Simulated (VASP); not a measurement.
# CoPtO2 (R-3m) in VASP: further runs

CoPtO2 is run at these levels: PBE+U; tasks: single point.

Everything below comes from runs of VASP 6.6.1. Logs are shortened: lines on timing, memory, paths and dates and some standing lists are left out, and cuts for length are marked.

### Step 1. The cell of the first run

It takes space group R-3m (No. 166, trigonal). Conventional cell: a = 2.711 Å, b = 2.711 Å, c = 17.502 Å, α = 90.00°, β = 90.00°, γ = 120.00°. Co (site symmetry -3m) has 6 O at 1.85 Å within 2.4 Å. Pt (site symmetry -3m) has 2 O at 1.94 Å within 2.6 Å. O (site symmetry 3m) has 3 Co at 1.85 Å and 1 Pt at 1.94 Å within 2.4 Å.

### Step 2. Single point, PBE+U (9.28 Å³/atom)

File INCAR:

```
SYSTEM = CoPtO2
PREC     = Accurate       ! precision mode
ENCUT    = 520            ! plane-wave cutoff, eV
EDIFF    = 1E-7           ! SCF threshold, eV
ISMEAR   = 0              ! smearing method
SIGMA    = 0.1            ! smearing width, eV
LREAL    = .FALSE.        ! projectors in reciprocal space
LASPH    = .TRUE.         ! aspherical terms in the spheres
NELM     = 150            ! most SCF steps
ALGO     = Normal         ! electronic algorithm
ISIF     = 2              ! what is computed and relaxed
LWAVE    = .FALSE.        ! write WAVECAR
LCHARG   = .FALSE.        ! write CHGCAR
LMAXMIX  = 4              ! l up to which the mixer works
LDAU     = .TRUE.         ! DFT+U
LDAUTYPE = 2            
LDAUL    = 2 -1 -1        ! shell
LDAUU    = 3.32 0 0       ! U, eV
LDAUJ    = 0 0 0        
LDAUPRINT= 1            
GGA      = PE             ! functional
NBANDS   = 24             ! bands
```

File KPOINTS:

```
Automatic mesh
0
G
  18 18 18
  0 0 0
```

File POSCAR:

```
CoPtO2
1.0
    1.3555436372      0.7826234838      5.8339551741
   -1.3555436372      0.7826234838      5.8339551741
    0.0000000000     -1.5652469677      5.8339551741
Co Pt O
1 1 2
Direct
    0.5000000000      0.5000000000      0.5000000000
    0.0000000000      0.0000000000      0.0000000000
    0.8892137021      0.8892137021      0.8892137021
    0.1107862979      0.1107862979      0.1107862979
```

Potentials or basis: VASP PAW PBE potentials, release 64 (Co, Pt, O).

Launch:

```sh
$ cat potpaw_PBE.64/Co/POTCAR potpaw_PBE.64/Pt/POTCAR potpaw_PBE.64/O/POTCAR > POTCAR
$ mpirun -np 1 vasp_std > vasp.out
```

OUTCAR:

```text
SYSTEM = CoPtO2
   PREC = Accurate
   ENCUT = 520
   EDIFF = 1E-7
   ISMEAR = 0
   LREAL = .FALSE.
   LASPH = .TRUE.
   NELM = 150
   ISIF = 2
   GGA = PE

 ion  position               nearest neighbor table
   1  0.500  0.500  0.500-   4 1.85   3 1.85   4 1.85   4 1.85   3 1.85   3 1.85
   2  0.000  0.000  0.000-   3 1.94   4 1.94
   3  0.889  0.889  0.889-   1 1.85   1 1.85   1 1.85   2 1.94
   4  0.111  0.111  0.111-   1 1.85   1 1.85   1 1.85   2 1.94

  LATTYP: Found a trigonal (rhomboedric) cell.
 ALAT       =     6.0402840201
 COS(alpha) =     0.8992738392

  Lattice vectors:

 A1 = (   1.3555436372,   0.7826234838,   5.8339551741)
 A2 = (  -1.3555436372,   0.7826234838,   5.8339551741)
 A3 = (   0.0000000000,  -1.5652469677,   5.8339551741)

Analysis of symmetry for initial positions (statically):
=====================================================================
 Subroutine PRICEL returns:
 Original cell was already a primitive cell.

 Routine SETGRP: Setting up the symmetry group for a
 trigonal (rhombohedral) supercell.

 Subroutine GETGRP returns: Found 12 space group operations
 (whereof 12 operations were pure point group operations)
 out of a pool of 12 trial point group operations.

The static configuration has the point symmetry D_3d.

Analysis of symmetry for dynamics (positions and initial velocities):
=====================================================================
 Subroutine PRICEL returns:
 Original cell was already a primitive cell.

 Routine SETGRP: Setting up the symmetry group for a
 trigonal (rhombohedral) supercell.

 Subroutine GETGRP returns: Found 12 space group operations
 (whereof 12 operations were pure point group operations)
 out of a pool of 12 trial point group operations.

The dynamic configuration has the point symmetry D_3d.

 Subroutine INISYM returns: Found 12 space group operations
 (whereof 12 operations are pure point group operations),
 and found     1 'primitive' translations

----------------------------------------------------------------------------------------

                                     Primitive cell

  volume of cell :      37.1348

  direct lattice vectors                    reciprocal lattice vectors
     1.355543637  0.782623484  5.833955174     0.368855702  0.212958939  0.057136766
    -1.355543637  0.782623484  5.833955174    -0.368855702  0.212958939  0.057136766
     0.000000000 -1.565246968  5.833955174     0.000000000 -0.425917878  0.057136766

  length of vectors
     6.040284020  6.040284020  6.040284020     0.429733230  0.429733230  0.429733230

  position of ions in fractional coordinates (direct lattice)
     0.500000000  0.500000000  0.500000000
     0.000000000  0.000000000  0.000000000
     0.889213702  0.889213702  0.889213702
     0.110786298  0.110786298  0.110786298

  ion indices of the primitive-cell ions
   primitive index   ion index
                 1           1
                 2           2
                 3           3
                 4           4

----------------------------------------------------------------------------------------

 KPOINTS: Automatic mesh

Automatic generation of k-mesh.
 Grid dimensions read from file:
 generate k-points for:   18   18   18

 Generating k-lattice:

  Cartesian coordinates                     Fractional coordinates (reciprocal lattice)
     0.020491983  0.011831052  0.003174265     0.055555556  0.000000000  0.000000000
    -0.020491983  0.011831052  0.003174265     0.000000000  0.055555556  0.000000000
     0.000000000 -0.023662104  0.003174265     0.000000000  0.000000000  0.055555556

  Length of vectors
     0.023874068  0.023874068  0.023874068

  Shift w.r.t. Gamma in fractional coordinates (k-lattice)
     0.000000000  0.000000000  0.000000000

 Subroutine IBZKPT returns following result:
 ===========================================

 Found    580 irreducible k-points:

 Following reciprocal coordinates:
            Coordinates               Weight
  0.000000  0.000000  0.000000      1.000000
  0.055556 -0.000000 -0.000000      6.000000
  0.111111 -0.000000 -0.000000      6.000000
  0.166667 -0.000000 -0.000000      6.000000
  0.222222  0.000000  0.000000      6.000000
  0.277778 -0.000000  0.000000      6.000000
[... 16 lines left out ...]
 -0.277778  0.055556  0.000000     12.000000
 -0.222222  0.055556  0.000000     12.000000
 [... further k-points ...]
   k-points           NKPTS =    580   k-points in BZ     NKDIM =    580   number of bands    NBANDS=     24
   number of dos      NEDOS =    301   number of ions     NIONS =      4
   total plane-waves  NPLWV = 110592
   dimension x,y,z NGX =    48 NGY =   48 NGZ =   48
   dimension x,y,z NGXF=    96 NGYF=   96 NGZF=   96
   ions per type =               1   1   2
   NGX,Y,Z   is equivalent  to a cutoff of  13.21, 13.21, 13.21 a.u.
   NGXF,Y,Z  is equivalent  to a cutoff of  26.42, 26.42, 26.42 a.u.
 SYSTEM =  CoPtO2
   PREC   = accura    normal or accurate (medium, high low for compatibility)
   ISTART =      0    job   : 0-new  1-cont  2-samecut
   ICHARG =      2    charge: 1-file 2-atom 10-const
   ISPIN  =      1    spin polarized calculation?
   LNONCOLLINEAR =      F non collinear calculations
   LSORBIT =      F    spin-orbit coupling
   LASPH  =      T    aspherical Exc in radial PAW
   ENCUT  =  520.0 eV  38.22 Ry    6.18 a.u.  11.23 11.23 11.23*2*pi/ulx,y,z
   NELM   =    150;   NELMIN=  2; NELMDL= -5     # of ELM steps
   EDIFF  = 0.1E-06   stopping-criterion for ELM
   LREAL  =      F    real-space projection
   EDIFFG = 0.1E-05   stopping-criterion for IOM
   NSW    =      0    number of steps for IOM
   IBRION =     -1    ionic relax: 0-MD 1-quasi-New 2-CG
   NFREE  =      0    steps in history (QN), initial steepest desc. (CG)
   ISIF   =      2    stress and relaxation
   ISYM   =      2    0-nonsym 1-usesym 2-fastsym
   POTIM  = 0.5000    time-step for ionic-motion
   TEBEG  =    0.0;   TEEND  =   0.0 temperature during run
   PSTRESS=    0.0 pullay stress
   NELECT =      31.0000    total number of electrons
   NUPDOWN=      -1.0000    fix difference up-down
   EMIN   =  10.00;   EMAX   =-10.00  energy-range for DOS
   EFERMI =   0.00;   METHOD = LEGACY
   ISMEAR =     0;   SIGMA  =   0.10  broadening in eV -4-tet -1-fermi 0-gaus
   EFERMI_NEDOS =   21; number of points for ismear=-14 and -15
   IALGO  =     38    algorithm
   IMIX   =      4    mixing-type and parameters
     AMIX     =   0.40;   BMIX     =  1.00
     AMIX_MAG =   1.60;   BMIX_MAG =  1.00
  volume/ion in A,a.u.               =       9.28        62.65
  Fermi-wavevector in a.u.,A,eV,Ry     =   1.541470  2.912956 32.329220  2.376131
  Thomas-Fermi vector in A             =   2.647412
   LORBIT       =      0    0 simple, 1 ext, 2 COOP (PROOUT), +10 PAW based schemes
 LDA+U is selected, type is set to LDAUTYPE =  2
   angular momentum for each species LDAUL =     2   -1   -1
   U (eV)           for each species LDAUU =   3.3  0.0  0.0
   J (eV)           for each species LDAUJ =   0.0  0.0  0.0
   GGA     = PE    functional components
   LHFCALC =     F    Hartree Fock is set to
   AEXX    =    0.0000 exact exchange contribution
   IVDW    =     0    specifies the selected vdW correction
   LEPSILON=     F    determine dielectric tensor
   LRPA    =     F    only Hartree local field effects (RPA)
 non-spin polarized calculation
 Gauss-broadening in eV      SIGMA  =   0.10
  energy-cutoff  :      520.00
  volume of cell :       37.13
 maximum number of plane-waves:      1020
 NGX is ok and might be reduce to    48
   NGX = 23   NGY = 23   NGZ = 23

atom =   1  type =  1  l = 2

 onsite density matrix

spin component  1

  0.8053  0.0000 -0.0000  0.2498 -0.0000
  0.0000  0.6000 -0.0000  0.0000  0.2498
 -0.0000 -0.0000  0.9728 -0.0000 -0.0000
  0.2498  0.0000 -0.0000  0.6000  0.0000
 -0.0000  0.2498 -0.0000  0.0000  0.8053

spin component  2

  0.8053  0.0000 -0.0000  0.2498 -0.0000
  0.0000  0.6000 -0.0000  0.0000  0.2498
 -0.0000 -0.0000  0.9728 -0.0000 -0.0000
  0.2498  0.0000 -0.0000  0.6000  0.0000
 -0.0000  0.2498 -0.0000  0.0000  0.8053

 occupancies and eigenvectors

  o =  0.4326  v =  0.0000 -0.8307 -0.0000 -0.0000  0.5567  0.0000  0.0000  0.0000  0.0000  0.0000      0.0000  0.0000  0.0000  0.0000  0.0000  0.0000  0.0000  0.0000  0.0000  0.0000
  o =  0.4326  v =  0.0000  0.0000  0.0000  0.0000  0.0000  0.0000 -0.8307 -0.0000 -0.0000  0.5567      0.0000  0.0000  0.0000  0.0000  0.0000  0.0000  0.0000  0.0000  0.0000  0.0000
  o =  0.4326  v =  0.0000  0.0000  0.0000  0.0000  0.0000  0.5567  0.0000  0.0000 -0.8307 -0.0000      0.0000  0.0000  0.0000  0.0000  0.0000  0.0000  0.0000  0.0000  0.0000  0.0000
  o =  0.4326  v =  0.5567  0.0000  0.0000 -0.8307 -0.0000  0.0000  0.0000  0.0000  0.0000  0.0000      0.0000  0.0000  0.0000  0.0000  0.0000  0.0000  0.0000  0.0000  0.0000  0.0000
  o =  0.9727  v =  0.0000  0.0000  0.0000  0.0000  0.0000  0.8307  0.0000  0.0000  0.5567  0.0000      0.0000  0.0000  0.0000  0.0000  0.0000  0.0000  0.0000  0.0000  0.0000  0.0000
  o =  0.9727  v =  0.8307  0.0000  0.0000  0.5567  0.0000  0.0000  0.0000  0.0000  0.0000  0.0000      0.0000  0.0000  0.0000  0.0000  0.0000  0.0000  0.0000  0.0000  0.0000  0.0000
  o =  0.9727  v = -0.0000  0.5567  0.0000 -0.0000  0.8307  0.0000  0.0000  0.0000  0.0000  0.0000      0.0000  0.0000  0.0000  0.0000  0.0000  0.0000  0.0000  0.0000  0.0000  0.0000
  o =  0.9727  v =  0.0000  0.0000  0.0000  0.0000  0.0000 -0.0000  0.5567  0.0000 -0.0000  0.8307      0.0000  0.0000  0.0000  0.0000  0.0000  0.0000  0.0000  0.0000  0.0000  0.0000
  o =  0.9728  v =  0.0000  0.0000  0.0000  0.0000  0.0000  0.0000  0.0000 -1.0000  0.0000  0.0000      0.0000  0.0000  0.0000  0.0000  0.0000  0.0000  0.0000  0.0000  0.0000  0.0000
  o =  0.9728  v =  0.0000  0.0000 -1.0000  0.0000  0.0000  0.0000  0.0000  0.0000  0.0000  0.0000      0.0000  0.0000  0.0000  0.0000  0.0000  0.0000  0.0000  0.0000  0.0000  0.0000

 number of electron      31.0000002 magnetization

 Free energy of the ion-electron system (eV)
  ---------------------------------------------------
  ext. energy  EPLUGINS =         0.00000000
  ---------------------------------------------------
  free energy    TOTEN  =       -23.90947556 eV

  energy without entropy =      -23.90724340  energy(sigma->0) =      -23.90835948

 E-fermi :  10.4948     XC(G=0): -13.2852

 val. band max:       10.4796357658   @ k =  -0.3333  -0.3333   0.1111
 cond. band min:      10.6416992237   @ k =  -0.3889  -0.3889   0.1111
 fundamental gap:      0.1620634579
 Fermi energy:        10.4947958594

 k-point     1 :       0.0000    0.0000    0.0000
  band No.  band energies     occupation
      1     -12.1031      2.00000
      2     -10.0066      2.00000
      3      -0.4945      2.00000
      4       2.3246      2.00000
      5       3.2946      2.00000
      6       3.2946      2.00000
[... 16 lines left out ...]
     23      26.1210      0.00000
     24      28.6080      0.00000

 k-point     2 :       0.0556   -0.0000   -0.0000
  band No.  band energies     occupation
      1     -12.0600      2.00000
      2      -9.9997      2.00000
      3      -0.4379      2.00000
      4       2.4298      2.00000
      5       3.1439      2.00000
      6       3.3210      2.00000
[... 16 lines left out ...]
     23      26.2636      0.00000
     24      28.1719      0.00000
[... 565 lines left out ...]
     23      24.3758      0.00000
     24      25.4965      0.00000

 k-point    24 :      -0.2222    0.0556    0.0000
  band No.  band energies     occupation
      1     -11.3135      2.00000
      2      -9.8839      2.00000
      3       0.4484      2.00000
      4       1.8611      2.00000
      5       3.3297      2.00000
      6       3.7067      2.00000
[... 16 lines left out ...]
     23      24.7691      0.00000
     24      25.3043      0.00000

 [... further k-points ...]

------------------------ aborting loop because EDIFF is reached ----------------------------------------

  FORCE on cell =-STRESS in cart. coord.  units (eV):
  Direction    XX          YY          ZZ          XY          YZ          ZX
  --------------------------------------------------------------------------------------
  -------------------------------------------------------------------------------------
  Total        8.3451191      8.3451191      8.9519370      0.0000000     -0.0000000      0.0000000
  in kB      360.0496613    360.0496613    386.2307813      0.0000000     -0.0000000      0.0000000
  external PRESSURE =     368.7767013 kB  Pullay stress =       0.0000000 kB

 VOLUME and BASIS-vectors are now :
 -----------------------------------------------------------------------------
  energy-cutoff  :      520.00
  volume of cell :       37.13
      direct lattice vectors                 reciprocal lattice vectors
     1.355543637  0.782623484  5.833955174     0.368855702  0.212958939  0.057136766
    -1.355543637  0.782623484  5.833955174    -0.368855702  0.212958939  0.057136766
     0.000000000 -1.565246968  5.833955174     0.000000000 -0.425917878  0.057136766

 POSITION                                       TOTAL-FORCE (eV/Angst)
 -----------------------------------------------------------------------------------
      0.00000     -0.00000      8.75093         0.000000      0.000000      0.000000
      0.00000      0.00000      0.00000        -0.000000      0.000000      0.000000
      0.00000     -0.00000     15.56290        -0.000000      0.000000     -0.201067
      0.00000     -0.00000      1.93897        -0.000000     -0.000000      0.201067
 -----------------------------------------------------------------------------------
    total drift:                               -0.000000     -0.000000      0.000000

  FREE ENERGIE OF THE ION-ELECTRON SYSTEM (eV)
  ---------------------------------------------------
  free  energy   TOTEN  =       -23.9094755577 eV

  energy  without entropy=      -23.9072433974  energy(sigma->0) =      -23.90835948
```

Wall time 32 min (1 thread of Intel Xeon Platinum 8488C (Sapphire Rapids), shared host); peak memory 0.76 GiB.

Results:

- Free energy: -23.9095 eV
- Pressure: 36.9 GPa
- Largest force: 0.201 eV/Å
- Band gap on the k mesh: zero (an odd number of electrons rules out a gap without spin polarisation)

Forces on the atoms (eV/Å):
```
Co   0.000  0.000  0.000
Pt   0.000  0.000  0.000
O    0.000  0.000 -0.201
O    0.000  0.000  0.201
```

Levels at points of the mesh, in eV from the Fermi level:
```tsv
k point	band 13	band 14	band 15	band 16	band 17	band 18	band 19	band 20
(0.00, 0.00, 0.00)	-3.47	-3.24	-1.86	-1.86	2.02	2.02	3.23	5.55
(0.50, 0.00, 0.00)	-2.45	-1.62	0.15	1.32	1.47	1.58	2.41	8.00
(0.50, 0.50, 0.00)	-2.32	-2.25	0.15	0.42	1.98	2.35	2.64	8.83
(0.50, 0.50, 0.50)	-3.43	-2.39	-0.81	-0.81	1.51	1.51	4.45	4.66
```

Eigenvalues of the final occupation matrices:
| site | spin | trace | eigenvalues |
| --- | --- | --- | --- |
| site 1 d | 1 | 3.78 | 0.43 0.43 0.97 0.97 0.97 |
| site 1 d | 2 | 3.78 | 0.43 0.43 0.97 0.97 0.97 |

Caveat: the cell stands under pressure; spin-orbit coupling is left out, which moves the levels of the heavy elements; an odd number of electrons without spin polarisation forces a metal; a magnetic or distorted state may lie lower; the run has no spin polarisation; U without spin polarisation on a metal has little footing. Spin polarisation is off, so any magnetic state and its effect on volume and gap are missing.

### Step 3. Single point, PBE+U (10.87 Å³/atom)

This run uses another cell than the first one, of 10.87 Å³/atom.

File INCAR:

```
PREC     = Accurate       # precision mode
ENCUT    = 520            # plane-wave cutoff, eV
EDIFF    = 1E-6           # SCF threshold, eV
ISMEAR   = 0              # smearing method
SIGMA    = 0.1            # smearing width, eV
LREAL    = F              # projectors in reciprocal space
LASPH    = T              # aspherical terms in the spheres
NELM     = 150            # most SCF steps
ALGO     = Normal         # electronic algorithm
ISIF     = 2              # what is computed and relaxed
LWAVE    = F              # write WAVECAR
LCHARG   = F              # write CHGCAR
LMAXMIX  = 4              # l up to which the mixer works
LDAU     = T              # DFT+U
LDAUTYPE = 2            
LDAUL    = 2 -1 -1        # shell
LDAUU    = 3.32 0 0       # U, eV
LDAUJ    = 0 0 0        
LDAUPRINT= 1            
GGA      = PE             # functional
NBANDS   = 24             # bands
```

File KPOINTS:

```
Automatic mesh
0
Gamma
  18 18 18
```

File POSCAR:

```
CoPtO2
1.0
    1.4464450650      0.8351054476      5.9970926424
   -1.4464450650      0.8351054476      5.9970926424
    0.0000000000     -1.6702108953      5.9970926424
Co Pt O
1 1 2
Direct
    0.5000000000      0.5000000000      0.5000000000
    0.0000000000      0.0000000000      0.0000000000
    0.8877954447      0.8877954447      0.8877954447
    0.1122045553      0.1122045553      0.1122045553
```

Potentials or basis: VASP PAW PBE potentials, release 64 (Co, Pt, O).

Launch:

```sh
$ cat potpaw_PBE.64/Co/POTCAR potpaw_PBE.64/Pt/POTCAR potpaw_PBE.64/O/POTCAR > POTCAR
$ mpirun -np 1 vasp_std > vasp.out
```

It took 36 min on 1 thread of Oxide Virtual Turin-like, shared host; peak memory 0.8 GiB.

The run converged. Its results:

```
Free energy            : -24.3789 eV
Pressure               : -7.0 GPa
Largest force          : 0.083 eV/Å
Band gap on the k mesh : zero (an odd number of electrons rules out a gap without spin polarisation)
```

Forces in eV/Å, atoms in the order of the input:
```
Co   0.000  0.000  0.000
Pt   0.000  0.000  0.000
O    0.000  0.000 -0.083
O    0.000  0.000  0.083
```

Stress tensor (GPa, compression positive):
```
-7.35  0.00  0.00
 0.00 -7.35  0.00
 0.00  0.00 -6.32
```

Levels at points of the mesh, in eV from the Fermi level:
```
           k point  band 13  band 14  band 15  band 16  band 17  band 18  band 19  band 20
(0.00, 0.00, 0.00)    -2.74    -2.62    -1.45    -1.45     1.94     1.94     2.69     5.66
(0.50, 0.00, 0.00)    -2.27    -1.23     0.04     1.13     1.31     1.49     2.67     6.80
(0.50, 0.50, 0.00)    -2.02    -1.76     0.04     0.31     1.88     2.12     2.70     7.44
(0.50, 0.50, 0.50)    -2.78    -1.98    -0.58    -0.58     1.55     1.55     4.06     4.53
```

Eigenvalues of the final occupation matrices:
| site | spin | trace | eigenvalues |
| --- | --- | --- | --- |
| site 1 d | 1 | 3.67 | 0.39 0.39 0.96 0.96 0.97 |
| site 1 d | 2 | 3.67 | 0.39 0.39 0.96 0.96 0.97 |

Caveat: the cell stands under tension; spin-orbit coupling is left out, which moves the levels of the heavy elements; an odd number of electrons without spin polarisation forces a metal; a magnetic or distorted state may lie lower; the run has no spin polarisation; U without spin polarisation on a metal has little footing. Spin polarisation is off, so any magnetic state and its effect on volume and gap are missing.

The gap in the log of VASP goes by the Fermi energy; the results here count the filled bands.